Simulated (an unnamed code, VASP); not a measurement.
## Two plane-wave programs on Bi2Se3

File INCAR:

```
SYSTEM = Bi2Se3
PREC     = Accurate       ! precision mode
ENCUT    = 520            ! plane-wave cutoff, eV
EDIFF    = 1E-6           ! SCF threshold, eV
ISMEAR   = 0              ! smearing method
SIGMA    = 0.05           ! smearing width, eV
LREAL    = .False.        ! projectors in reciprocal space
LASPH    = .True.         ! aspherical terms in the spheres
NELM     = 80             ! most SCF steps
ALGO     = Normal         ! electronic algorithm
ISIF     = 2              ! what is computed and relaxed
LWAVE    = .False.        ! write WAVECAR
LCHARG   = .False.        ! write CHGCAR
GGA      = PE             ! functional
NBANDS   = 32             ! bands
```

The input KPOINTS:

```
Automatic mesh
0
Gamma
  6 6 6
  0 0 0
```

File POSCAR:

```
Bi2Se3
1.0
    2.1459979013      1.2389924660     10.6948803845
   -2.1459979013      1.2389924660     10.6948803845
    0.0000000000     -2.4779849320     10.6948803845
Bi Se
2 3
Direct
    0.3955941725      0.3955941725      0.3955941725
    0.6044058275      0.6044058275      0.6044058275
    0.0000000000      0.0000000000      0.0000000000
    0.2210304535      0.2210304535      0.2210304535
    0.7789695465      0.7789695465      0.7789695465
```

Input for the unnamed code:

```yaml
crystal:
  lattice:
    - [2.1459979013, 1.238992466, 10.6948803845]
    - [-2.1459979013, 1.238992466, 10.6948803845]
    - [0.0, -2.477984932, 10.6948803845]
  atoms:
    - { symbol: Bi, position: [0.3955941725, 0.3955941725, 0.3955941725] }
    - { symbol: Bi, position: [0.6044058275, 0.6044058275, 0.6044058275] }
    - { symbol: Se, position: [0.0, 0.0, 0.0] }
    - { symbol: Se, position: [0.2210304535, 0.2210304535, 0.2210304535] }
    - { symbol: Se, position: [0.7789695465, 0.7789695465, 0.7789695465] }
basis:
  ecutwfc: 420
kpoints:
  mp_grid: { grid: [6, 6, 6] }
hamiltonian:
  xc: pbe
scf:
  occupations: { method: gaussian, width: 0.05 }
output:
  forces: true
  stress: true
  eigenvalues: true
  write_density: true
  write_potential: true
  elf: true
  volumetric_format: npy
```

Change from the starting cell: strain +0.025 along x and y, +0.025 along z, atoms carried along.

Alike in both runs: task single point; functional PBE; k mesh 6 × 6 × 6; occupations gaussian, width 0.05 eV; no spin polarisation.

|  | VASP | unnamed code |
| --- | --- | --- |
| version | VASP 6.6.1 | unnamed code |
| potentials or method | VASP PAW PBE potentials, release 64 (Bi_d, Se) | scalar-relativistic, plane waves, PAW |
| plane-wave cutoff (eV) | 520 | 420 |
| valence electrons in the cell | 48 | 78 |

The unnamed code gave:

| Property | Result |
| --- | --- |
| gap on the k mesh at the Fermi level (eV) | 0.69 |
| least direct gap on the mesh (eV) | 0.70 |
| pressure (GPa) | -3.3 |
| traceless stress, the component that is largest in VASP (GPa) | 0.13 |
| rms of the force components (eV/Å) | 0.207 |

Task: Estimate VASP's values.

Result: gap on the k mesh at the Fermi level (eV): 0.68; least direct gap on the mesh (eV): 0.70; pressure (GPa): -3.3; traceless stress, the component that is largest in VASP (GPa): 0.13; rms of the force components (eV/Å): 0.203.

Atom by atom the forces differ by 0.004 eV/Å (rms over components). With one functional, cell and mesh, what is left measures potentials, basis and numerics. VASP's potentials hold 48 valence electrons a cell and the unnamed code's 78, so a difference there can come from the potentials and not from the codes.

Spin-orbit coupling is off throughout.

Time and hardware:

|  | unnamed code | VASP |
| --- | --- | --- |
| wall time | 4.6 s | not given |
| run on | 2 threads | 1 core |
| processor | Intel Xeon 6975P-C (Granite Rapids) | Intel Xeon 6975P-C (Granite Rapids) |
| launch command | `dft run input.yaml --threads 2 --pin off --max-ram 5120MiB --backend cpu --events-out ev --progress --plain --runs-dir out` | `mpirun -np 1 vasp_std > vasp.out` |

Each time is that of a single run on a host shared with other jobs, which can slow it. A run may also have computed things that aren't shown. The unnamed code was a development build. These times show the scale of the cost.
